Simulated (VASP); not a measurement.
# ZrTeSe in VASP: a series of runs

The runs below take ZrTeSe through single point, with PBE+D3(BJ).

Program: VASP 6.6.1. These are calculated values, not measurements. Logs are shortened: lines on timing, memory, paths and dates and some standing lists are left out, and cuts for length are marked.

## Step 1: The cell of the first run

The cell holds a slab with vacuum, 3 atoms: a = 3.775 Å, b = 3.775 Å, c = 32.000 Å, α = 90.00°, β = 90.00°, γ = 120.00°.

## Step 2: Single point, PBE+D3(BJ)

File INCAR:

```
PREC     = Accurate       # precision mode
ENCUT    = 400            # plane-wave cutoff, eV
EDIFF    = 1E-6           # SCF threshold, eV
ISMEAR   = 0              # smearing method
SIGMA    = 0.1            # smearing width, eV
LREAL    = F              # projectors in reciprocal space
LASPH    = T              # aspherical terms in the spheres
NELM     = 120            # most SCF steps
ALGO     = Normal         # electronic algorithm
ISIF     = 2              # what is computed and relaxed
LWAVE    = F              # write WAVECAR
LCHARG   = F              # write CHGCAR
LDIPOL   = T            
IDIPOL   = 3            
DIPOL    = 0.5 0.5 0.500
GGA      = PE             # functional
IVDW     = 12             # dispersion correction
NBANDS   = 19             # bands
GGA_COMPAT= F            
NELMDL   = -8
```

File KPOINTS:

```
Automatic mesh
0
Gamma
  6 6 1
```

File POSCAR:

```
ZrTeSe
1.0
    3.7750079481      0.0000000000      0.0000000000
   -1.8875039741      3.2692527826      0.0000000000
    0.0000000000      0.0000000000     32.0000000000
Zr Se Te
1 1 1
Direct
    0.0000000000      0.0000000000      0.5041438928
    0.3333333333      0.6666666667      0.5532336897
    0.3333333333      0.6666666667      0.4426224174
```

Potentials or basis: VASP PAW PBE potentials, release 64 (Zr_sv, Se, Te).

On the command line:

```console
$ cat potpaw_PBE.64/Zr_sv/POTCAR potpaw_PBE.64/Se/POTCAR potpaw_PBE.64/Te/POTCAR > POTCAR
$ mpirun -np 1 vasp_std > vasp.out
```

OUTCAR:

```text
PREC = Accurate
   ENCUT = 400
   EDIFF = 1E-6
   ISMEAR = 0
   LREAL = F
   LASPH = T
   NELM = 120
   ISIF = 2
   GGA = PE
   IVDW = 12
   NELMDL = -8
 IVDW          = 12

 ion  position               nearest neighbor table
   1  0.000  0.000  0.504-   2 2.69   2 2.69   2 2.69   3 2.94   3 2.94   3 2.94
   2  0.333  0.667  0.553-   1 2.69   1 2.69   1 2.69
   3  0.333  0.667  0.443-   1 2.94   1 2.94   1 2.94

  LATTYP: Found a hexagonal cell.
 ALAT       =     3.7750079481
 C/A-ratio  =     8.4768033445

  Lattice vectors:

 A1 = (   3.7750079481,   0.0000000000,   0.0000000000)
 A2 = (  -1.8875039741,   3.2692527826,   0.0000000000)
 A3 = (   0.0000000000,   0.0000000000,  32.0000000000)

Analysis of symmetry for initial positions (statically):
=====================================================================
 Subroutine PRICEL returns:
 Original cell was already a primitive cell.

 Routine SETGRP: Setting up the symmetry group for a
 hexagonal supercell.

 Subroutine GETGRP returns: Found  6 space group operations
 (whereof  6 operations were pure point group operations)
 out of a pool of 24 trial point group operations.

The static configuration has the point symmetry C_3v.

Analysis of symmetry for dynamics (positions and initial velocities):
=====================================================================
 Subroutine PRICEL returns:
 Original cell was already a primitive cell.

 Routine SETGRP: Setting up the symmetry group for a
 hexagonal supercell.

 Subroutine GETGRP returns: Found  6 space group operations
 (whereof  6 operations were pure point group operations)
 out of a pool of 24 trial point group operations.

The dynamic configuration has the point symmetry C_3v.

 Subroutine INISYM returns: Found  6 space group operations
 (whereof  6 operations are pure point group operations),
 and found     1 'primitive' translations

----------------------------------------------------------------------------------------

                                     Primitive cell

  volume of cell :     394.9266

  direct lattice vectors                    reciprocal lattice vectors
     3.775007948  0.000000000  0.000000000     0.264900105  0.152940147  0.000000000
    -1.887503974  3.269252783  0.000000000     0.000000000  0.305880293  0.000000000
     0.000000000  0.000000000 32.000000000     0.000000000  0.000000000  0.031250000

  length of vectors
     3.775007948  3.775007948 32.000000000     0.305880293  0.305880293  0.031250000

  position of ions in fractional coordinates (direct lattice)
     0.000000000  0.000000000  0.504143893
     0.333333333  0.666666667  0.553233690
     0.333333333  0.666666667  0.442622417

  ion indices of the primitive-cell ions
   primitive index   ion index
                 1           1
                 2           2
                 3           3

----------------------------------------------------------------------------------------

 KPOINTS: Automatic mesh

Automatic generation of k-mesh.
 Grid dimensions read from file:
 generate k-points for:    6    6    1

 Generating k-lattice:

  Cartesian coordinates                     Fractional coordinates (reciprocal lattice)
     0.044150017  0.025490024  0.000000000     0.166666667 -0.000000000  0.000000000
     0.000000000  0.050980049  0.000000000     0.000000000  0.166666667  0.000000000
     0.000000000  0.000000000  0.031250000     0.000000000  0.000000000  1.000000000

  Length of vectors
     0.050980049  0.050980049  0.031250000

  Shift w.r.t. Gamma in fractional coordinates (k-lattice)
     0.000000000  0.000000000  0.000000000

 Subroutine IBZKPT returns following result:
 ===========================================

 Found      7 irreducible k-points:

 Following reciprocal coordinates:
            Coordinates               Weight
  0.000000  0.000000  0.000000      1.000000
  0.166667  0.000000  0.000000      6.000000
  0.333333  0.000000  0.000000      6.000000
  0.500000  0.000000  0.000000      3.000000
  0.166667  0.166667  0.000000      6.000000
  0.333333  0.166667  0.000000     12.000000
  0.333333  0.333333  0.000000      2.000000
   k-points           NKPTS =      7   k-points in BZ     NKDIM =      7   number of bands    NBANDS=     19
   number of dos      NEDOS =    301   number of ions     NIONS =      3
   total plane-waves  NPLWV = 164640
   dimension x,y,z NGX =    28 NGY =   28 NGZ =  210
   dimension x,y,z NGXF=    56 NGYF=   56 NGZF=  420
   ions per type =               1   1   1
   NGX,Y,Z   is equivalent  to a cutoff of  12.33, 12.33, 10.91 a.u.
   NGXF,Y,Z  is equivalent  to a cutoff of  24.66, 24.66, 21.82 a.u.
 SYSTEM =  unknown system
   PREC   = accura    normal or accurate (medium, high low for compatibility)
   ISTART =      0    job   : 0-new  1-cont  2-samecut
   ICHARG =      2    charge: 1-file 2-atom 10-const
   ISPIN  =      1    spin polarized calculation?
   LNONCOLLINEAR =      F non collinear calculations
   LSORBIT =      F    spin-orbit coupling
   LASPH  =      T    aspherical Exc in radial PAW
   ENCUT  =  400.0 eV  29.40 Ry    5.42 a.u.   6.16  6.16 52.18*2*pi/ulx,y,z
   NELM   =    120;   NELMIN=  2; NELMDL= -8     # of ELM steps
   EDIFF  = 0.1E-05   stopping-criterion for ELM
   LREAL  =      F    real-space projection
   EDIFFG = 0.1E-04   stopping-criterion for IOM
   NSW    =      0    number of steps for IOM
   IBRION =     -1    ionic relax: 0-MD 1-quasi-New 2-CG
   NFREE  =      0    steps in history (QN), initial steepest desc. (CG)
   ISIF   =      2    stress and relaxation
   ISYM   =      2    0-nonsym 1-usesym 2-fastsym
   POTIM  = 0.5000    time-step for ionic-motion
   TEBEG  =    0.0;   TEEND  =   0.0 temperature during run
   PSTRESS=    0.0 pullay stress
   NELECT =      24.0000    total number of electrons
   NUPDOWN=      -1.0000    fix difference up-down
   EMIN   =  10.00;   EMAX   =-10.00  energy-range for DOS
   EFERMI =   0.00;   METHOD = LEGACY
   ISMEAR =     0;   SIGMA  =   0.10  broadening in eV -4-tet -1-fermi 0-gaus
   EFERMI_NEDOS =   21; number of points for ismear=-14 and -15
   IALGO  =     38    algorithm
   IMIX   =      4    mixing-type and parameters
     AMIX     =   0.40;   BMIX     =  1.00
     AMIX_MAG =   1.60;   BMIX_MAG =  1.00
  volume/ion in A,a.u.               =     131.64       888.37
  Fermi-wavevector in a.u.,A,eV,Ry     =   0.643635  1.216294  5.636435  0.414266
  Thomas-Fermi vector in A             =   1.710700
   LORBIT       =      0    0 simple, 1 ext, 2 COOP (PROOUT), +10 PAW based schemes
   GGA     = PE    functional components
   LHFCALC =     F    Hartree Fock is set to
   AEXX    =    0.0000 exact exchange contribution
   IVDW    =    12    specifies the selected vdW correction
   LEPSILON=     F    determine dielectric tensor
   LRPA    =     F    only Hartree local field effects (RPA)
 non-spin polarized calculation
 Gauss-broadening in eV      SIGMA  =   0.10
  energy-cutoff  :      400.00
  volume of cell :      394.93
 maximum number of plane-waves:      7224
 NGX is ok and might be reduce to    28
   NGX = 13   NGY = 13   NGZ =105

 dipolmoment           0.000000      0.000000      0.008848 electrons x Angstroem

 number of electron      24.0000001 magnetization

 dipolmoment           0.000000      0.000000     -0.008936 electrons x Angstroem

 Free energy of the ion-electron system (eV)
  ---------------------------------------------------
  ext. energy  EPLUGINS =         0.00000000
  ---------------------------------------------------
  free energy    TOTEN  =       -18.17164523 eV

  energy without entropy =      -18.17131067  energy(sigma->0) =      -18.17147795

 E-fermi :  -3.0835     XC(G=0):  -2.3588

 val. band max:       -3.2568367316   @ k =   0.0000   0.0000   0.0000
 cond. band min:      -2.8852014353   @ k =   0.5000   0.0000   0.0000
 fundamental gap:      0.3716352963
 Fermi energy:        -3.0834696171

 k-point     1 :       0.0000    0.0000    0.0000
  band No.  band energies     occupation
      1     -52.3178      2.00000
      2     -30.3189      2.00000
      3     -30.3096      2.00000
      4     -30.3096      2.00000
      5     -16.0251      2.00000
      6     -13.9886      2.00000
      7      -7.3477      2.00000
      8      -5.0798      2.00000
      9      -5.0798      2.00000
     10      -4.2628      2.00000
     11      -3.2568      1.98578
     12      -3.2568      1.98578
     13      -1.7304      0.00000
     14      -0.0879      0.00000
     15      -0.0879      0.00000
     16       0.1310      0.00000
     17       0.1310      0.00000
     18       0.7860      0.00000
     19       1.9198      0.00000

 k-point     2 :       0.1667    0.0000    0.0000
  band No.  band energies     occupation
      1     -52.3147      2.00000
      2     -30.3564      2.00000
      3     -30.3198      2.00000
      4     -30.3075      2.00000
      5     -15.8656      2.00000
      6     -13.7891      2.00000
      7      -7.0324      2.00000
      8      -5.8238      2.00000
      9      -5.0483      2.00000
     10      -4.5270      2.00000
     11      -3.7600      2.00000
     12      -3.5127      2.00000
     13      -2.1431      0.00000
     14      -0.5266      0.00000
     15      -0.1717      0.00000
     16      -0.0946      0.00000
     17       0.4352      0.00000
     18       1.8718      0.00000
     19       2.3322      0.00000

 k-point     3 :       0.3333    0.0000    0.0000
  band No.  band energies     occupation
      1     -52.3083      2.00000
      2     -30.4472      2.00000
      3     -30.3401      2.00000
      4     -30.2860      2.00000
      5     -15.5450      2.00000
      6     -13.2861      2.00000
      7      -7.0052      2.00000
      8      -6.2866      2.00000
      9      -5.8806      2.00000
     10      -5.2008      2.00000
     11      -4.0314      2.00000
     12      -3.6070      2.00000
     13      -2.8671      0.00221
     14      -0.3902      0.00000
     15      -0.3832      0.00000
     16       0.4334      0.00000
     17       1.1030      0.00000
     18       2.6752      0.00000
     19       3.1456      0.00000

 k-point     4 :       0.5000    0.0000    0.0000
  band No.  band energies     occupation
      1     -52.3051      2.00000
      2     -30.4918      2.00000
      3     -30.3502      2.00000
      4     -30.2753      2.00000
      5     -15.3836      2.00000
      6     -12.9536      2.00000
      7      -7.5114      2.00000
      8      -6.5686      2.00000
      9      -6.0478      2.00000
     10      -5.3435      2.00000
     11      -4.0569      2.00000
     12      -3.5624      2.00000
     13      -2.8852      0.00505
     14      -0.2911      0.00000
     15      -0.0485      0.00000
     16       0.5415      0.00000
     17       1.2979      0.00000
     18       1.8416      0.00000
     19       3.4645      0.00000

 k-point     5 :       0.1667    0.1667    0.0000
  band No.  band energies     occupation
      1     -52.3099      2.00000
      2     -30.4163      2.00000
      3     -30.3436      2.00000
      4     -30.2914      2.00000
      5     -15.6257      2.00000
      6     -13.4297      2.00000
      7      -6.6538      2.00000
      8      -6.4187      2.00000
      9      -5.5037      2.00000
     10      -5.1814      2.00000
     11      -4.2329      2.00000
     12      -3.6696      2.00000
     13      -2.6000      0.00000
     14      -0.7188      0.00000
     15      -0.2607      0.00000
     16       0.0753      0.00000
     17       1.0949      0.00000
     18       2.7255      0.00000
     19       3.0491      0.00000

 k-point     6 :       0.3333    0.1667    0.0000
  band No.  band energies     occupation
      1     -52.3051      2.00000
      2     -30.4695      2.00000
      3     -30.3731      2.00000
      4     -30.2753      2.00000
      5     -15.3849      2.00000
      6     -12.9639      2.00000
      7      -7.1428      2.00000
      8      -6.4902      2.00000
      9      -6.0353      2.00000
     10      -5.4488      2.00000
     11      -4.6399      2.00000
     12      -4.0194      2.00000
     13      -2.5830      0.00000
     14      -0.4538      0.00000
     15      -0.0462      0.00000
     16       0.5761      0.00000
     17       1.1007      0.00000
     18       2.6393      0.00000
     19       3.8077      0.00000

 k-point     7 :       0.3333    0.3333    0.0000
  band No.  band energies     occupation
      1     -52.3035      2.00000
      2     -30.4522      2.00000
      3     -30.4185      2.00000
      4     -30.2699      2.00000
      5     -15.3053      2.00000
      6     -12.7839      2.00000
      7      -6.8870      2.00000
      8      -6.5809      2.00000
      9      -6.0637      2.00000
     10      -5.8733      2.00000
     11      -5.2742      2.00000
     12      -4.1677      2.00000
     13      -2.2172      0.00000
     14      -0.9592      0.00000
     15       0.3970      0.00000
     16       0.6307      0.00000
     17       1.4072      0.00000
     18       2.8720      0.00000
     19       2.8930      0.00000

------------------------ aborting loop because EDIFF is reached ----------------------------------------

 vacuum level on the upper side and lower side of the slab       (xc-potential included)        -0.071         0.058

 Edisp (eV)   -0.90892

 E8    (eV) :    -0.4466

  FORCE on cell =-STRESS in cart. coord.  units (eV):
  Direction    XX          YY          ZZ          XY          YZ          ZX
  --------------------------------------------------------------------------------------
  -------------------------------------------------------------------------------------
  Total      -0.00112    -0.00112     0.00678     0.00000     0.00000    -0.00000
  in kB      -0.00453    -0.00453     0.02752     0.00000     0.00000    -0.00000
  external pressure =        0.01 kB  Pullay stress =        0.00 kB

 VOLUME and BASIS-vectors are now :
 -----------------------------------------------------------------------------
  energy-cutoff  :      400.00
  volume of cell :      394.93
      direct lattice vectors                 reciprocal lattice vectors
     3.775007948  0.000000000  0.000000000     0.264900105  0.152940147  0.000000000
    -1.887503974  3.269252783  0.000000000     0.000000000  0.305880293  0.000000000
     0.000000000  0.000000000 32.000000000     0.000000000  0.000000000  0.031250000

 POSITION                                       TOTAL-FORCE (eV/Angst)
 -----------------------------------------------------------------------------------
      0.00000      0.00000     16.13260         0.000000     -0.000000     -0.008054
     -0.00000      2.17950     17.70348        -0.000000     -0.000000      0.018305
     -0.00000      2.17950     14.16392        -0.000000      0.000000     -0.010251
 -----------------------------------------------------------------------------------
    total drift:                                0.000000     -0.000000      0.000028

  FREE ENERGIE OF THE ION-ELECTRON SYSTEM (eV)
  ---------------------------------------------------
  free  energy   TOTEN  =       -19.0805617312 eV

  energy  without entropy=      -19.0802271659  energy(sigma->0) =      -19.08039445

 vacuum level on the upper side and lower side of the slab         2.207         2.338
```

It took 1.8 min on 1 thread of Intel Xeon Platinum 8259CL at 2.50GHz (Skylake/Cascade Lake), shared host; peak memory 0.42 GiB.

Results:

```yaml
Free_energy: -19.0806 eV
Largest_force: 0.018 eV/Å
Band_gap_on_the_k_mesh: 0.37 eV (least direct gap 0.68 eV)
Dispersion_energy_per_atom: -0.303 eV
```

Forces in eV/Å, atoms in the order of the input:
```
Zr   0.000  0.000 -0.008
Se   0.000  0.000  0.018
Te   0.000  0.000 -0.010
```

Levels at points of the mesh, in eV from the valence-band top:
| k point | band 8 | band 9 | band 10 | band 11 | band 12 | band 13 | band 14 | band 15 | band 16 | band 17 |
| --- | --- | --- | --- | --- | --- | --- | --- | --- | --- | --- |
| (0.00, 0.00, 0.00) | -1.82 | -1.82 | -1.01 | 0.00 | 0.00 | 1.53 | 3.17 | 3.17 | 3.39 | 3.39 |
| (0.50, 0.00, 0.00) | -3.31 | -2.79 | -2.09 | -0.80 | -0.31 | 0.37 | 2.97 | 3.21 | 3.80 | 4.55 |

Caveat: semilocal functionals underestimate gaps, and a narrow one can read as zero; spin-orbit coupling is left out, which moves the levels of the heavy elements.

(Continued in part 2 of 2.)
